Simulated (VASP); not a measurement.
Write the native input for VASP 6.6.1 that does the following.

```
Task                   : single point
Functional             : PBE
Potentials or basis    : VASP PAW PBE potentials, release 64 (Ga_d, As)
Cutoff                 : 500 eV
k mesh                 : 3 × 3 × 3
Occupations            : fermi-dirac, width 0.1 eV
Spin                   : no spin polarisation
Dipole correction      : no
Further INCAR settings : ALGO = Normal; EDIFF = 1e-06; NBANDS = 86
```

The structure of GaAs lies in POSCAR:

```
GaAs
1.0
    0.0000000000      5.7501820000      5.7501820000
    5.7501820000      0.0000000000      5.7501820000
    5.7501820000      5.7501820000      0.0000000000
Ga As
8 8
Direct
    0.0115010000     -0.0032600000      0.0019420000
   -0.0020400000     -0.0036960000      0.4947140000
   -0.0044600000      0.5020760000     -0.0026930000
   -0.0036560000      0.5013200000      0.5011310000
    0.4924380000      0.0071000000     -0.0062250000
    0.4987870000      0.0023750000      0.4821210000
    0.5068900000      0.4945560000     -0.0010480000
    0.4915970000      0.5110050000      0.5028330000
    0.1257210000      0.1291080000      0.1181030000
    0.1208490000      0.1224790000      0.6235890000
    0.1092700000      0.6308570000      0.1230720000
    0.1252600000      0.6207970000      0.6259420000
    0.6239840000      0.1250940000      0.1260770000
    0.6238500000      0.1235760000      0.6222280000
    0.6143410000      0.6257030000      0.1163420000
    0.6243090000      0.6251960000      0.6172070000
```

One way to write it, as run:

INCAR

```
SYSTEM = GaAs
ALGO = Normal
EDIFF = 1E-6
ENCUT = 500
GGA = PE
GGA_COMPAT = .False.
ISIF = 2
ISMEAR = -1
LASPH = .True.
LCHARG = .False.
LREAL = .False.
LWAVE = .False.
NBANDS = 86
NELM = 120
PREC = Accurate
SIGMA = 0.1
```

KPOINTS

```
k-points
0
Gamma
  3 3 3
  0 0 0
```

Potentials or basis: VASP PAW PBE potentials, release 64 (Ga_d, As).

Run with:

```console
$ cat potpaw_PBE.64/Ga_d/POTCAR potpaw_PBE.64/As/POTCAR > POTCAR
$ mpirun -np 1 vasp_std > vasp.out
```

It gave:

- Pressure: 0.4 GPa
- Largest force: 1.313 eV/Å
- Band gap on the k mesh: 0.04 eV

Caveat: the smearing spreads over this small gap; semilocal functionals underestimate gaps, and a narrow one can read as zero; forces of over 1 eV/Å act on the atoms, so gaps and moduli don't describe the material at rest.

Wall time 12 min on 1 thread of Intel(R) Xeon(R) 6975P-C (Granite Rapids) (shared host), peak memory 0.64 GiB.
